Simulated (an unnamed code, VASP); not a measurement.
## One calculation of HCl4, two programs

The input INCAR:

```
ALGO     = Normal         # electronic algorithm
EDIFF    = 1E-6           # SCF threshold, eV
ENCUT    = 520            # plane-wave cutoff, eV
GGA      = PS             # functional
ISIF     = 2              # what is computed and relaxed
ISMEAR   = -1             # smearing method
LASPH    = T              # aspherical terms in the spheres
LCHARG   = T              # write CHGCAR
LELF     = T              # ELF
LREAL    = F              # projectors in reciprocal space
LVHAR    = T            
LWAVE    = F              # write WAVECAR
NBANDS   = 40             # bands
NELM     = 80             # most SCF steps
PREC     = Accurate       # precision mode
SIGMA    = 0.1            # smearing width, eV
```

File KPOINTS:

```
k-points
0
Gamma
  6 6 6
```

POSCAR

```
HCl4
1.0
   -3.9876260000      3.9876260000      3.5958230000
    3.9876260000     -3.9876260000      3.5958230000
    3.9876260000      3.9876260000     -3.5958230000
Cl H
8 2
Direct
    0.3610000000      0.8040000000      0.5570000000
    0.8040000000      0.7470000000      0.4430000000
    0.7470000000      0.8040000000      0.9430000000
    0.8040000000      0.3610000000      0.0570000000
    0.6390000000      0.1960000000      0.4430000000
    0.1960000000      0.6390000000      0.9430000000
    0.2530000000      0.1960000000      0.0570000000
    0.1960000000      0.2530000000      0.5570000000
    0.1250000000      0.8750000000      0.2500000000
    0.8750000000      0.1250000000      0.7500000000
```

Input for the unnamed code:

```yaml
crystal:
  lattice:
    - [-3.987626, 3.987626, 3.595823]
    - [3.987626, -3.987626, 3.595823]
    - [3.987626, 3.987626, -3.595823]
  atoms:
    - { symbol: Cl, position: [0.361, 0.804, 0.557] }
    - { symbol: Cl, position: [0.804, 0.747, 0.443] }
    - { symbol: Cl, position: [0.747, 0.804, 0.943] }
    - { symbol: Cl, position: [0.804, 0.361, 0.057] }
    - { symbol: Cl, position: [0.639, 0.196, 0.443] }
    - { symbol: Cl, position: [0.196, 0.639, 0.943] }
    - { symbol: Cl, position: [0.253, 0.196, 0.057] }
    - { symbol: Cl, position: [0.196, 0.253, 0.557] }
    - { symbol: H, position: [0.125, 0.875, 0.25] }
    - { symbol: H, position: [0.875, 0.125, 0.75] }
  symmetry: { tolerance: 0.0003 }
kpoints:
  mp_grid: { grid: [6, 6, 6], shift: [0, 0, 0] }
  band_path:
    path:
      - [0.0, 0.0, 0.0]
      - [0.0, 0.0, 0.5]
      - [-0.5, 0.5, 0.5]
      - [0.0, 0.0, 0.0]
      - [0.45328615, 0.45328615, -0.45328615]
      - [-0.45328615, 0.54671385, 0.45328615]
      - [-0.5, 0.5, 0.5]
      - [0.0, 0.0, 0.5]
      - [0.25, 0.25, 0.25]
      - [0.0, 0.5, 0.0]
      - [0.0, 0.0, 0.0]
    npoints: 6
magnetization:
  spin_polarized: false
scf:
  occupations: { method: fermi_dirac }
  lower_state_search: "off"
  max_iter: 200
hamiltonian:
  pseudopotentials: { kind: paw }
  xc: pbesol
basis:
  ecutwfc: 420
  fft_grid_basis: typed
output:
  forces: true
  stress: true
  eigenvalues: true
  bader: true
  populations: true
  elf: true
  write_potential: true
  volumetric_format: npy
  dos:
    e_range: [-12, 8]
    de: 0.05
    projected: { site_lists: { Cl: [Cl], H: [H] } }
checkpoint:
  read: saved_state
```

Alike in both runs: task single point; functional PBEsol; k mesh 6 × 6 × 6; no spin polarisation.

|  | VASP | unnamed code |
| --- | --- | --- |
| version | VASP 6.6.1 | unnamed code |
| potentials or method | VASP PAW PBE potentials, release 64 (Cl, H) | PAW plane waves |
| plane-wave cutoff (eV) | 520 | 420 |
| occupations | fermi-dirac, width 0.1 eV | fermi-dirac |
| valence electrons in the cell | 58 | 58 |

|  | VASP | unnamed code | unnamed code less VASP |
| --- | --- | --- | --- |
| pressure (GPa) | -6.4 | -6.4 | +0.06 |
| traceless stress, the component that is largest in VASP (GPa) | -0.29 | -0.27 | +0.021 |
| rms of the force components (eV/Å) | 0.296 | 0.295 | -0.0015 |

VASP's potentials were made for PBE, not for PBEsol. Atom by atom the forces differ by 0.002 eV/Å (rms over components).
